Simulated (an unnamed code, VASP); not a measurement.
One calculation of ZnSnP2, two programs

The input POSCAR:

```
ZnSnP2
1.0
    4.0052248081      0.0000000000      0.0000000000
    0.0000000000      4.0052248081      0.0000000000
    0.0000000000      0.0000000000      5.6299616890
Zn Sn P
1 1 2
Direct
    0.0000000000      0.0000000000      0.0000000000
    0.5000000000      0.5000000000      0.5000000000
    0.0000000000      0.5000000000      0.2269203655
    0.5000000000      0.0000000000      0.7730796345
```

The input INCAR.step1:

```
SYSTEM = ZnSnP2
  PREC = Accurate
  ENCUT = 400
  EDIFF = 1E-5
  ISMEAR = 0
  SIGMA = 0.01
  LREAL = .FALSE.
  LASPH = .TRUE.
  NELM = 120
  ALGO = Normal
  ISIF = 2
  LWAVE = .TRUE.
  LCHARG = .FALSE.
  GGA = PE
  NBANDS = 26
  GGA_COMPAT = .FALSE.
```

Contents of INCAR.step2:

```
SYSTEM = ZnSnP2
  PREC = Accurate
  ENCUT = 400
  EDIFF = 1E-6
  ISMEAR = 0
  SIGMA = 0.01
  LREAL = .FALSE.
  LASPH = .TRUE.
  NELM = 120
  ALGO = Normal
  ISIF = 2
  LWAVE = .FALSE.
  LCHARG = .FALSE.
  GGA = PE
  LHFCALC = .TRUE.
  AEXX = 0.75
  HFSCREEN = 0.1
  PRECFOCK = Normal
  ISTART = 1
  NBANDS = 26
  GGA_COMPAT = .FALSE.
```

Contents of KPOINTS:

```
Automatic mesh
0
G
  4 4 2
  0 0 0
```

Input for the unnamed code:

```yaml
crystal:
  lattice:
    - [4.0052248081, 0.0, 0.0]
    - [0.0, 4.0052248081, 0.0]
    - [0.0, 0.0, 5.629961689]
  atoms:
    - { symbol: Zn, position: [0.0, 0.0, 0.0] }
    - { symbol: Sn, position: [0.5, 0.5, 0.5] }
    - { symbol: P, position: [0.0, 0.5, 0.2269203655] }
    - { symbol: P, position: [0.5, 0.0, 0.7730796345] }
kpoints:
  mp_grid: { grid: [4, 4, 2] }
hamiltonian:
  xc: { exchange: pbe, correlation: pbe, exx: { coeff: 0.75, omega: 0.1 } }
scf:
  occupations: { method: fixed }
  n_extra_bands: 5
output:
  forces: true
  stress: true
  eigenvalues: true
```

Alike in both runs: task single point; functional PBE-based screened hybrid with a share of 0.75 of exact exchange and HFSCREEN = 0.1; k mesh 4 × 4 × 2; no spin polarisation.

|  | VASP | unnamed code |
| --- | --- | --- |
| version | VASP 6.6.1 | unnamed code |
| potentials or method | VASP PAW PBE potentials, release 64 (Zn, Sn_d, P) | plane waves |
| plane-wave cutoff (eV) | 400 | 420 |
| occupations | gaussian, width 0.01 eV | fixed |
| valence electrons in the cell | 36 | 36 |

|  | VASP | unnamed code | unnamed code less VASP |
| --- | --- | --- | --- |
| gap on the k mesh at the Fermi level (eV) | 4.10 | 4.05 | -0.054 |
| pressure (GPa) | -3.4 | -2.5 | +0.93 |
| traceless stress, the component that is largest in VASP (GPa) | -0.75 | -0.78 | -0.035 |
| rms of the force components (eV/Å) | 0.355 | 0.361 | +0.0059 |

VASP's potentials were made for PBE, not for PBE-based screened hybrid. Atom by atom the forces differ by 0.006 eV/Å (rms over components). The unnamed code's warnings: stress exchange threshold loose, stress scf threshold loose.

The k mesh is coarse, so the values compare programs but aren't converged.

How long it took:

|  | unnamed code | VASP |
| --- | --- | --- |
| wall time | 16 s | not given |
| run on | 4 threads | 1 core |
| processor | Arm Neoverse V2 | Intel Xeon 8259CL |
| launch command | `dft run input.yaml --threads 4 --pin off --max-ram 5529MiB --backend cpu --events-out ev --progress --plain --runs-dir out` | `mpirun -np 1 vasp_std > vasp.out` |

Each run was timed once on a host shared with other jobs, which can slow it. A run may also have computed things that aren't shown. The unnamed code was a development build. These times show the scale of the cost.
